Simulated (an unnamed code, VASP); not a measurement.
## Two plane-wave programs on TiO2

Contents of POSCAR:

```
TiO2
1.0
    4.5968534828      0.0000000000      0.0000000000
    0.0000000000      4.5968534828      0.0000000000
    0.0000000000      0.0000000000      2.9534912833
Ti O
2 4
Direct
    0.0000000000      0.0000000000      0.0000000000
    0.5000000000      0.5000000000      0.5000000000
    0.3046432215      0.3046432215      0.0000000000
    0.1953567785      0.8046432215      0.5000000000
    0.8046432215      0.1953567785      0.5000000000
    0.6953567785      0.6953567785      0.0000000000
```

INCAR.step1

```
ALGO     = Normal         # electronic algorithm
EDIFF    = 1E-5           # SCF threshold, eV
ENCUT    = 520            # plane-wave cutoff, eV
GGA      = PE             # functional
ISIF     = 2              # what is computed and relaxed
ISMEAR   = 0              # smearing method
KPAR     = 4            
LASPH    = T              # aspherical terms in the spheres
LCHARG   = F              # write CHGCAR
LREAL    = F              # projectors in reciprocal space
LWAVE    = T              # write WAVECAR
NBANDS   = 33             # bands
NELM     = 80             # most SCF steps
PREC     = Accurate       # precision mode
SIGMA    = 0.01           # smearing width, eV
```

File INCAR.step2:

```
AEXX     = 1.0            # exact-exchange fraction
AGGAC    = 0.0          
ALDAC    = 0.0          
ALGO     = Normal         # electronic algorithm
EDIFF    = 1E-6           # SCF threshold, eV
ENCUT    = 520            # plane-wave cutoff, eV
GGA      = PE             # functional
ISIF     = 2              # what is computed and relaxed
ISMEAR   = 0              # smearing method
ISTART   = 1            
KPAR     = 4            
LASPH    = T              # aspherical terms in the spheres
LCHARG   = F              # write CHGCAR
LHFCALC  = T              # exact exchange
LREAL    = F              # projectors in reciprocal space
LWAVE    = F              # write WAVECAR
NBANDS   = 33             # bands
NELM     = 80             # most SCF steps
PREC     = Accurate       # precision mode
PRECFOCK = Fast         
SIGMA    = 0.01           # smearing width, eV
```

KPOINTS

```
k-points
0
Gamma
  4 4 6
```

Input for the unnamed code:

```yaml
crystal:
  lattice:
    - [4.5968534828, 0.0, 0.0]
    - [0.0, 4.5968534828, 0.0]
    - [0.0, 0.0, 2.9534912833]
  atoms:
    - { symbol: Ti, position: [0.0, 0.0, 0.0] }
    - { symbol: Ti, position: [0.5, 0.5, 0.5] }
    - { symbol: O, position: [0.3046432215, 0.3046432215, 0.0] }
    - { symbol: O, position: [0.1953567785, 0.8046432215, 0.5] }
    - { symbol: O, position: [0.8046432215, 0.1953567785, 0.5] }
    - { symbol: O, position: [0.6953567785, 0.6953567785, 0.0] }
kpoints:
  mp_grid: { grid: [4, 4, 6] }
  band_path:
    path:
      - [0.0, 0.0, 0.0]
      - [0.0, 0.5, 0.0]
      - [0.5, 0.5, 0.0]
      - [0.0, 0.0, 0.5]
      - [0.0, 0.5, 0.5]
      - [0.5, 0.5, 0.5]
    npoints: 1
hamiltonian:
  xc: hf
scf:
  occupations: { method: fixed }
  n_extra_bands: 5
output:
  forces: true
  stress: true
  eigenvalues: true
```

Alike in both runs: task single point; functional HF; k mesh 4 × 4 × 6; no spin polarisation.

|  | VASP | unnamed code |
| --- | --- | --- |
| version | VASP 6.6.1 | unnamed code |
| potentials or method | VASP PAW PBE potentials, release 64 (Ti_sv, O) | plane waves, PAW |
| plane-wave cutoff (eV) | 520 | 420 |
| occupations | gaussian, width 0.01 eV | fixed |
| valence electrons in the cell | 48 | 48 |

```csv
,VASP,unnamed code,unnamed code less VASP
gap on the k mesh at the Fermi level (eV),12.49,12.48,-0.012
pressure (GPa),-1.8,-2.5,-0.75
"traceless stress, the component that is largest in VASP (GPa)",3.18,2.89,-0.285
rms of the force components (eV/Å),0.076,0.108,+0.0321
```

VASP's potentials were made for PBE, not for HF. Atom by atom the forces differ by 0.032 eV/Å (rms over components). The unnamed code's warnings: stress exchange threshold loose, stress scf threshold loose.

Time and hardware:

- unnamed code: 56 s of wall time on 4 threads of an Arm Neoverse V1, started by `dft run input.yaml --threads 4 --pin off --max-ram 7372MiB --backend cpu --events-out ev --progress --plain --runs-dir out`.

Each time is that of a single run on a host shared with other jobs, which can slow it. A run may also have computed things that aren't shown. The unnamed code was a development build.
